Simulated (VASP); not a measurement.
# H6PtC2 (Fm-3m) in VASP: relaxation of cell and atoms with PBE

Aim: the relaxation of cell and atoms of H6PtC2 with PBE.

Program: VASP 6.6.1. These are calculated values, not measurements. Logs are shortened: lines on timing, memory, paths and dates and some standing lists are left out, and cuts for length are marked.

### 1 The cell of the first run

It takes space group Fm-3m (No. 225, cubic). The conventional cell has a = 5.843 Å, b = 5.843 Å, c = 5.843 Å, α = 90.00°, β = 90.00°, γ = 90.00°. Within 2.0 Å of H (site symmetry 4mm) lie 4 H at 1.54 Å and 1 Pt at 1.84 Å. Pt (site symmetry m-3m) has 6 H at 1.84 Å within 2.4 Å. C (site symmetry -43m) has 12 H at 2.10 Å and 4 Pt at 2.53 Å within 2.8 Å.

The cell was generated, and may not be a known phase.

### 2 Relaxation of cell and atoms, PBE

The input, INCAR:

```
PREC = Accurate
ENCUT = 600
EDIFF = 1E-7
ISMEAR = 0
SIGMA = 0.1
LREAL = False
LASPH = True
NELM = 120
ALGO = Normal
ISIF = 3
LWAVE = False
LCHARG = False
GGA = PE
IBRION = 2
NSW = 90
EDIFFG = -0.04
GGA_COMPAT = False
NELMIN = 4
```

The input, KPOINTS:

```
regular mesh
0
Gamma
  6 6 6
```

The input, POSCAR:

```
H6PtC2
1.0
    0.0000000000      2.9216059109      2.9216059109
    2.9216059109      0.0000000000      2.9216059109
    2.9216059109      2.9216059109      0.0000000000
H Pt C
6 1 2
Direct
    0.6857905786      0.3142094214      0.3142094214
    0.3142094214      0.6857905786      0.3142094214
    0.3142094214      0.6857905786      0.6857905786
    0.6857905786      0.3142094214      0.6857905786
    0.3142094214      0.3142094214      0.6857905786
    0.6857905786      0.6857905786      0.3142094214
    0.0000000000      0.0000000000      0.0000000000
    0.2500000000      0.2500000000      0.2500000000
    0.7500000000      0.7500000000      0.7500000000
```

Potentials or basis: VASP PAW PBE potentials, release 64 (H, Pt, C).

Launch:

```console
$ cat potpaw_PBE.64/H/POTCAR potpaw_PBE.64/Pt/POTCAR potpaw_PBE.64/C/POTCAR > POTCAR
$ mpirun -np 1 vasp_std > vasp.out
```

OUTCAR:

```text
PREC = Accurate
   ENCUT = 600
   EDIFF = 1E-7
   ISMEAR = 0
   LREAL = False
   LASPH = True
   NELM = 120
   ISIF = 3
   GGA = PE
   IBRION = 2
   NSW = 90
   EDIFFG = -0.04
   NELMIN = 4

 ion  position               nearest neighbor table
   1  0.686  0.314  0.314-   7 1.84
   2  0.314  0.686  0.314-   7 1.84
   3  0.314  0.686  0.686-   7 1.84
   4  0.686  0.314  0.686-   7 1.84
   5  0.314  0.314  0.686-   7 1.84
   6  0.686  0.686  0.314-   7 1.84
   7  0.000  0.000  0.000-   1 1.84   2 1.84   3 1.84   4 1.84   5 1.84   6 1.84   9 2.53   9 2.53
                             9 2.53   8 2.53   8 2.53   8 2.53   9 2.53   8 2.53
   8  0.250  0.250  0.250-   7 2.53   7 2.53   7 2.53   7 2.53
   9  0.750  0.750  0.750-   7 2.53   7 2.53   7 2.53   7 2.53

  LATTYP: Found a face centered cubic cell.
 ALAT       =     5.8432118218

  Lattice vectors:

 A1 = (   0.0000000000,   2.9216059109,   2.9216059109)
 A2 = (   2.9216059109,   0.0000000000,   2.9216059109)
 A3 = (   2.9216059109,   2.9216059109,   0.0000000000)

Analysis of symmetry for initial positions (statically):
=====================================================================
 Subroutine PRICEL returns:
 Original cell was already a primitive cell.

 Routine SETGRP: Setting up the symmetry group for a
 face centered cubic supercell.

 Subroutine GETGRP returns: Found 48 space group operations
 (whereof 48 operations were pure point group operations)
 out of a pool of 48 trial point group operations.

The static configuration has the point symmetry O_h .

Analysis of symmetry for dynamics (positions and initial velocities):
=====================================================================
 Subroutine PRICEL returns:
 Original cell was already a primitive cell.

 Routine SETGRP: Setting up the symmetry group for a
 face centered cubic supercell.

 Subroutine GETGRP returns: Found 48 space group operations
 (whereof 48 operations were pure point group operations)
 out of a pool of 48 trial point group operations.

The dynamic configuration has the point symmetry O_h .

 Subroutine INISYM returns: Found 48 space group operations
 (whereof 48 operations are pure point group operations),
 and found     1 'primitive' translations

----------------------------------------------------------------------------------------

                                     Primitive cell

  volume of cell :      49.8764

  direct lattice vectors                    reciprocal lattice vectors
     0.000000000  2.921605911  2.921605911    -0.171138756  0.171138756  0.171138756
     2.921605911  0.000000000  2.921605911     0.171138756 -0.171138756  0.171138756
     2.921605911  2.921605911  0.000000000     0.171138756  0.171138756 -0.171138756

  length of vectors
     4.131774703  4.131774703  4.131774703     0.296421020  0.296421020  0.296421020

  position of ions in fractional coordinates (direct lattice)
     0.685790579  0.314209421  0.314209421
     0.314209421  0.685790579  0.314209421
     0.314209421  0.685790579  0.685790579
     0.685790579  0.314209421  0.685790579
     0.314209421  0.314209421  0.685790579
     0.685790579  0.685790579  0.314209421
     0.000000000  0.000000000  0.000000000
     0.250000000  0.250000000  0.250000000
     0.750000000  0.750000000  0.750000000

  ion indices of the primitive-cell ions
   primitive index   ion index
                 1           1
                 2           2
                 3           3
                 4           4
                 5           5
                 6           6
                 7           7
                 8           8
                 9           9

----------------------------------------------------------------------------------------

 KPOINTS: regular mesh

Automatic generation of k-mesh.
 Grid dimensions read from file:
 generate k-points for:    6    6    6

 Generating k-lattice:

  Cartesian coordinates                     Fractional coordinates (reciprocal lattice)
[... 40 lines left out ...]
   NGXF,Y,Z  is equivalent  to a cutoff of  28.97, 28.97, 28.97 a.u.
 SYSTEM =  unknown system
   PREC   = accura    normal or accurate (medium, high low for compatibility)
   ISTART =      0    job   : 0-new  1-cont  2-samecut
   ICHARG =      2    charge: 1-file 2-atom 10-const
   ISPIN  =      1    spin polarized calculation?
   LNONCOLLINEAR =      F non collinear calculations
   LSORBIT =      F    spin-orbit coupling
   LASPH  =      T    aspherical Exc in radial PAW
   ENCUT  =  600.0 eV  44.10 Ry    6.64 a.u.   8.25  8.25  8.25*2*pi/ulx,y,z
   NELM   =    120;   NELMIN=  4; NELMDL= -5     # of ELM steps
   EDIFF  = 0.1E-06   stopping-criterion for ELM
   LREAL  =      F    real-space projection
   EDIFFG = -.4E-01   stopping-criterion for IOM
   NSW    =     90    number of steps for IOM
   IBRION =      2    ionic relax: 0-MD 1-quasi-New 2-CG
   NFREE  =      1    steps in history (QN), initial steepest desc. (CG)
   ISIF   =      3    stress and relaxation
   ISYM   =      2    0-nonsym 1-usesym 2-fastsym
   POTIM  = 0.5000    time-step for ionic-motion
   TEBEG  =    0.0;   TEEND  =   0.0 temperature during run
   PSTRESS=    0.0 pullay stress
   NELECT =      24.0000    total number of electrons
   NUPDOWN=      -1.0000    fix difference up-down
   EMIN   =  10.00;   EMAX   =-10.00  energy-range for DOS
   EFERMI =   0.00;   METHOD = LEGACY
   ISMEAR =     0;   SIGMA  =   0.10  broadening in eV -4-tet -1-fermi 0-gaus
   EFERMI_NEDOS =   21; number of points for ismear=-14 and -15
   IALGO  =     38    algorithm
   IMIX   =      4    mixing-type and parameters
     AMIX     =   0.40;   BMIX     =  1.00
     AMIX_MAG =   1.60;   BMIX_MAG =  1.00
  volume/ion in A,a.u.               =       5.54        37.40
  Fermi-wavevector in a.u.,A,eV,Ry     =   1.282863  2.424260 22.391618  1.645737
  Thomas-Fermi vector in A             =   2.415150
   LORBIT       =      0    0 simple, 1 ext, 2 COOP (PROOUT), +10 PAW based schemes
   GGA     = PE    functional components
   LHFCALC =     F    Hartree Fock is set to
   AEXX    =    0.0000 exact exchange contribution
   IVDW    =     0    specifies the selected vdW correction
   LEPSILON=     F    determine dielectric tensor
   LRPA    =     F    only Hartree local field effects (RPA)
 conjugate gradient relaxation of ions
 non-spin polarized calculation
 Gauss-broadening in eV      SIGMA  =   0.10
  energy-cutoff  :      600.00
  volume of cell :       49.88
 maximum number of plane-waves:      1687
 NGX is ok and might be reduce to    36

--------------------------------------- Ionic step        1  -------------------------------------------

 number of electron      23.9999998 magnetization

 Free energy of the ion-electron system (eV)
  ---------------------------------------------------
  ext. energy  EPLUGINS =         0.00000000
  ---------------------------------------------------
  free energy    TOTEN  =       -30.18715911 eV

  energy without entropy =      -30.17681796  energy(sigma->0) =      -30.18198853

------------------------ aborting loop because EDIFF is reached ----------------------------------------

  FORCE on cell =-STRESS in cart. coord.  units (eV):
  Direction    XX          YY          ZZ          XY          YZ          ZX
  --------------------------------------------------------------------------------------
  -------------------------------------------------------------------------------------
  Total       -0.1587064     -0.1587064     -0.1587064     -0.0000000      0.0000000      0.0000000
  in kB       -5.0981207     -5.0981207     -5.0981207     -0.0000000      0.0000000      0.0000000
  external PRESSURE =      -5.0981207 kB  Pullay stress =       0.0000000 kB

 VOLUME and BASIS-vectors are now :
 -----------------------------------------------------------------------------
  energy-cutoff  :      600.00
  volume of cell :       49.88
      direct lattice vectors                 reciprocal lattice vectors
     0.000000000  2.921605911  2.921605911    -0.171138756  0.171138756  0.171138756
     2.921605911  0.000000000  2.921605911     0.171138756 -0.171138756  0.171138756
     2.921605911  2.921605911  0.000000000     0.171138756  0.171138756 -0.171138756

 POSITION                                       TOTAL-FORCE (eV/Angst)
 -----------------------------------------------------------------------------------
      1.83599      2.92161      2.92161        -0.050766      0.000000      0.000000
      2.92161      1.83599      2.92161         0.000000     -0.050766      0.000000
      4.00722      2.92161      2.92161         0.050766      0.000000      0.000000
      2.92161      4.00722      2.92161         0.000000      0.050766      0.000000
      2.92161      2.92161      1.83599         0.000000      0.000000     -0.050766
      2.92161      2.92161      4.00722         0.000000      0.000000      0.050766
      0.00000      0.00000      0.00000         0.000000      0.000000      0.000000
      1.46080      1.46080      1.46080         0.000000      0.000000      0.000000
      4.38241      4.38241      4.38241        -0.000000     -0.000000      0.000000
 -----------------------------------------------------------------------------------
    total drift:                                0.000000      0.000000     -0.000000

  FREE ENERGIE OF THE ION-ELECTRON SYSTEM (eV)
  ---------------------------------------------------
  free  energy   TOTEN  =       -30.1871591050 eV

  energy  without entropy=      -30.1768179630  energy(sigma->0) =      -30.18198853

--------------------------------------- Ionic step        2  -------------------------------------------

 number of electron      23.9999998 magnetization

 Free energy of the ion-electron system (eV)
  ---------------------------------------------------
  ext. energy  EPLUGINS =         0.00000000
  ---------------------------------------------------
  free energy    TOTEN  =       -30.18791350 eV

  energy without entropy =      -30.17743780  energy(sigma->0) =      -30.18267565

 E-fermi :   6.8562     XC(G=0): -12.0689

 val. band max:        6.8473789533   @ k =   0.5000   0.5000   0.0000
 cond. band min:       6.9288537830   @ k =   0.5000   0.0000   0.0000
 fundamental gap:      0.0814748296
 Fermi energy:         6.8562239530

 k-point     1 :       0.0000    0.0000    0.0000
  band No.  band energies     occupation
      1      -8.8881      2.00000
      2      -1.4435      2.00000
      3       0.2401      2.00000
      4       0.2401      2.00000
      5       0.2401      2.00000
      6       0.5787      2.00000
[... 297 lines left out ...]
      4      -1.8763      2.00000
      5       0.8044      2.00000
      6       0.8250      2.00000
[... 9 lines left out ...]
     16       9.4070      0.00000
     17       9.9922      0.00000

------------------------ aborting loop because EDIFF is reached ----------------------------------------

  FORCE on cell =-STRESS in cart. coord.  units (eV):
  Direction    XX          YY          ZZ          XY          YZ          ZX
  --------------------------------------------------------------------------------------
  -------------------------------------------------------------------------------------
  Total        0.0223717      0.0223717      0.0223717      0.0000000      0.0000000      0.0000000
  in kB        0.7204812      0.7204812      0.7204812      0.0000000      0.0000000      0.0000000
  external PRESSURE =       0.7204812 kB  Pullay stress =       0.0000000 kB

 VOLUME and BASIS-vectors are now :
 -----------------------------------------------------------------------------
  energy-cutoff  :      600.00
  volume of cell :       49.75
      direct lattice vectors                 reciprocal lattice vectors
    -0.000000000  2.919120463  2.919120463    -0.171284470  0.171284470  0.171284470
     2.919120463  0.000000000  2.919120463     0.171284470 -0.171284470  0.171284470
     2.919120463  2.919120463  0.000000000     0.171284470  0.171284470 -0.171284470

 POSITION                                       TOTAL-FORCE (eV/Angst)
 -----------------------------------------------------------------------------------
      1.83198      2.91912      2.91912        -0.027370     -0.000000     -0.000000
      2.91912      1.83198      2.91912         0.000000     -0.027370     -0.000000
      4.00626      2.91912      2.91912         0.027370     -0.000000     -0.000000
      2.91912      4.00626      2.91912         0.000000      0.027370     -0.000000
      2.91912      2.91912      1.83198         0.000000     -0.000000     -0.027370
      2.91912      2.91912      4.00626         0.000000     -0.000000      0.027370
      2.91912      2.91912      0.00000         0.000000     -0.000000     -0.000000
      1.45956      1.45956      1.45956         0.000000     -0.000000     -0.000000
      4.37868      4.37868      4.37868         0.000000     -0.000000     -0.000000
 -----------------------------------------------------------------------------------
    total drift:                               -0.000000      0.000000      0.000000

  FREE ENERGIE OF THE ION-ELECTRON SYSTEM (eV)
  ---------------------------------------------------
  free  energy   TOTEN  =       -30.1879135044 eV

  energy  without entropy=      -30.1774378008  energy(sigma->0) =      -30.18267565

 reached required accuracy - stopping structural energy minimisation
```

It took 56 s on 1 thread of Intel Xeon 8481C, shared host; peak memory 0.21 GiB.

What came out:

```
Free energy                           : -30.1879 eV
Relaxed volume                        : 5.53 Å³/atom
Relaxed cell                          : a = 4.128 Å, b = 4.128 Å, c = 4.128 Å, α = 60.00°, β = 60.00°, γ = 60.00°
Space group after relaxing (to 0.1 Å) : Fm-3m (No. 225)
Energy gained by relaxing             : 0.1 meV/atom
Ionic steps                           : 2
Pressure after relaxing               : 0.1 GPa
Largest force after relaxing          : 0.027 eV/Å
Band gap on the k mesh                : zero (bands 12 and 13 overlap by 1.24 eV)
```

Forces in eV/Å, atoms in the order of the input:
```
H   -0.027  0.000  0.000
H    0.000 -0.027  0.000
H    0.027  0.000  0.000
H    0.000  0.027  0.000
H    0.000  0.000 -0.027
H    0.000  0.000  0.027
Pt   0.000  0.000  0.000
C    0.000  0.000  0.000
C    0.000  0.000  0.000
```

The path:
| step | energy change (eV) | largest force (eV/Å) | pressure (GPa) | volume (Å³) |
| --- | --- | --- | --- | --- |
| 1 | 0.0000 | 0.0508 | -0.51 | 49.88 |
| 2 | -0.0008 | 0.0274 | 0.07 | 49.75 |

Final structure:
```
H Pt C
1.0
     0.00000    2.91912    2.91912
     2.91912    0.00000    2.91912
     2.91912    2.91912    0.00000
H Pt C
6 1 2
Direct
  0.68621 0.31379 0.31379
  0.31379 0.68621 0.31379
  0.31379 0.68621 0.68621
  0.68621 0.31379 0.68621
  0.31379 0.31379 0.68621
  0.68621 0.68621 0.31379
  0.00000 0.00000 0.00000
  0.25000 0.25000 0.25000
  0.75000 0.75000 0.75000
```

Caveat: spin-orbit coupling is left out, which moves the levels of the heavy elements.

The gap in the log of VASP goes by the Fermi energy; the results here count the filled bands.